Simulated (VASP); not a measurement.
Wanted: the native input for a VASP 6.6.1 run.

* Task: relaxation of cell and atoms
* Functional: PBE
* Potentials or basis: VASP PAW PBE potentials, release 64 (Zr_sv, S)
* Cutoff: 600 eV
* k mesh: 6 × 6 × 1
* Occupations: gaussian, width 0.1 eV
* Spin: no spin polarisation
* Dipole correction: no
* Further INCAR settings: ALGO = Normal; EDIFF = 1e-07; IBRION = 2; EDIFFG = -0.04; NSW = 90; ISIF = 3

The structure of Zr2S lies in POSCAR:

```
Zr2S
1.0
    2.8758772300      0.0000000000      0.0000000000
   -1.4379386100      2.4905827400      0.0000000000
    0.0000000000      0.0000000000     21.3836010600
Zr S
4 2
Direct
    0.3333333300      0.6666666700      0.2968161100
    0.6666666700      0.3333333300      0.5714418300
    0.3333333300      0.6666666700      0.4285581700
    0.6666666700      0.3333333300      0.7031838900
    0.3333333300      0.6666666700      0.6373175400
    0.6666666700      0.3333333300      0.3626824600
```

The cell was built from a structure type or drawn by symmetry, and may not be a known phase.

These files were run (other wordings do the same):

INCAR

```
SYSTEM = Zr2S
PREC = Accurate
ENCUT = 600
EDIFF = 1E-7
ISMEAR = 0
SIGMA = 0.1
LREAL = .FALSE.
LASPH = .TRUE.
NELM = 60
ALGO = Normal
ISIF = 3
LWAVE = .FALSE.
LCHARG = .FALSE.
GGA = PE
IBRION = 2
NSW = 90
EDIFFG = -0.04
```

KPOINTS

```
Automatic mesh
0
G
  6 6 1
  0 0 0
```

Potentials or basis: VASP PAW PBE potentials, release 64 (Zr_sv, S).

Run with:

```bash
$ cat potpaw_PBE.64/Zr_sv/POTCAR potpaw_PBE.64/S/POTCAR > POTCAR
$ mpirun -np 1 vasp_std > vasp.out
```

Results of the run:

The relaxed cell is a = 3.314 Å, b = 3.314 Å, c = 22.678 Å, α = 90.00°, β = 90.00°, γ = 120.00°. The space group after relaxing (to 0.1 Å) is P-3m1 (No. 164). The largest force after relaxing is 0.038 eV/Å. The band gap on the k mesh is zero (bands 30 and 31 overlap by 0.64 eV).

Caveat: the k points lie up to 0.36 Å⁻¹ apart in the final cell, too coarse for converged energies and pressures of a metal.

It took 32 min on 1 thread of Intel Xeon 8259CL (shared host), peak memory 0.34 GiB.
